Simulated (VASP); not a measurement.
Wanted: the native input for a VASP 6.6.1 run.

| Quantity | Value |
| --- | --- |
| Task | single point |
| Functional | PBE |
| Potentials or basis | VASP PAW PBE potentials, release 64 (Si, S, Te) |
| Cutoff | 400 eV |
| k mesh | 6 × 6 × 1 |
| Occupations | fermi-dirac, width 0.02 eV |
| Spin | no spin polarisation |
| Dipole correction | yes |
| Further INCAR settings | ALGO = Normal; EDIFF = 1e-06; NBANDS = 15; NELMDL = -8 |

The structure of SiTeS lies in POSCAR:

```
SiTeS
1.0
    3.5392658533      0.0000000000      0.0000000000
   -1.7696329266      3.0650941397      0.0000000000
    0.0000000000      0.0000000000     29.4439324216
Si S Te
1 1 1
Direct
    0.0000000000      0.0000000000      0.3106656095
    0.3333333333      0.6666666667      0.3531370927
    0.6666666667      0.3333333333      0.2531943761
```

The input as run:

INCAR

```
ALGO = Normal
DIPOL = 0.5 0.5 0.306
EDIFF = 1E-6
ENCUT = 400
GGA = PE
GGA_COMPAT = F
IDIPOL = 3
ISIF = 2
ISMEAR = -1
LASPH = T
LCHARG = T
LDIPOL = T
LELF = T
LREAL = F
LVACPOTAV = T
LVHAR = T
LWAVE = F
NBANDS = 15
NELM = 120
NELMDL = -8
PREC = Accurate
SIGMA = 0.02
```

KPOINTS

```
k-points
0
Gamma
  6 6 1
```

Potentials or basis: VASP PAW PBE potentials, release 64 (Si, S, Te).

The run is started by

```bash
$ cat potpaw_PBE.64/Si/POTCAR potpaw_PBE.64/S/POTCAR potpaw_PBE.64/Te/POTCAR > POTCAR
$ mpirun -np 1 vasp_std > vasp.out
```

It gave:

| Quantity | Value |
| --- | --- |
| Largest force | 0.313 eV/Å |
| Band gap on the k mesh | zero (bands 8 and 9 overlap by 0.88 eV) |

Caveat: spin-orbit coupling is left out, which moves the levels of the heavy elements.

Wall time 41 s on 1 thread of Intel Xeon 8481C, on a shared host, peak memory 0.32 GiB.
